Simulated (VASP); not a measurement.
The system is InGa3P4.

```
CELL_PARAMETERS angstrom
-2.62158 2.62158 5.33030
2.62158 -2.62158 5.33030
2.62158 2.62158 -5.33030
ATOMIC_POSITIONS crystal
In 0.00000 0.00000 0.00000
Ga 0.75000 0.25000 0.50000
Ga 0.25000 0.75000 0.50000
Ga 0.50000 0.50000 0.00000
P 0.50000 0.00000 0.50000
P 0.00000 0.50000 0.50000
P 0.26791 0.26791 0.00000
P 0.73209 0.73209 0.00000
```

```yaml
Program: VASP 6.6.1
Task: relaxation of cell and atoms
Functional: PBE
Potentials_or_basis: VASP PAW PBE potentials, release 64 (In_d, Ga_d, P)
Cutoff: 600 eV
k_mesh: 6 × 6 × 6
Occupations: gaussian, width 0.1 eV
Spin: no spin polarisation
```

At the start: pressure 0.1 GPa; volume 18.32 Å³/atom.

Q: How do energy, volume and symmetry change on relaxing?

A: Over 6 steps the energy falls by 4.4 meV/atom and the volume is 18.30 Å³/atom (-0.1 %); space group I4/mmm (No. 139, to 0.1 Å) before and after.

The path:
```
step  energy change (eV)  largest force (eV/Å)  pressure (GPa)  volume (Å³)
   1              0.0000                0.3132            0.12       146.53
   2             -0.0177                0.2694           -0.15       146.82
   3             -0.0261                0.1966           -0.40       147.16
   4             -0.0327                0.0978            0.15       146.08
   5             -0.0332                0.0576            0.39       145.66
   6             -0.0353                0.0177           -0.08       146.43
```

Final structure:
```yaml
crystal:
  lattice:
    - [-2.63730, 2.63730, 5.26332]
    - [2.63730, -2.63730, 5.26332]
    - [2.63730, 2.63730, -5.26332]
  atoms:
    - { symbol: In, position: [0.00000, 0.00000, 0.00000] }
    - { symbol: Ga, position: [0.75000, 0.25000, 0.50000] }
    - { symbol: Ga, position: [0.25000, 0.75000, 0.50000] }
    - { symbol: Ga, position: [0.50000, 0.50000, 0.00000] }
    - { symbol: P, position: [0.50000, 0.00000, 0.50000] }
    - { symbol: P, position: [0.00000, 0.50000, 0.50000] }
    - { symbol: P, position: [0.26100, 0.26100, 0.00000] }
    - { symbol: P, position: [0.73900, 0.73900, 0.00000] }
```

The PBE cell relaxation behind this (8 atoms in its input) needed 12 min (wall time) on one MPI rank of AMD EPYC 9R45 (Zen 5). Launch command: `mpirun -np 1 vasp_std > vasp.out`. The host was shared with other jobs.
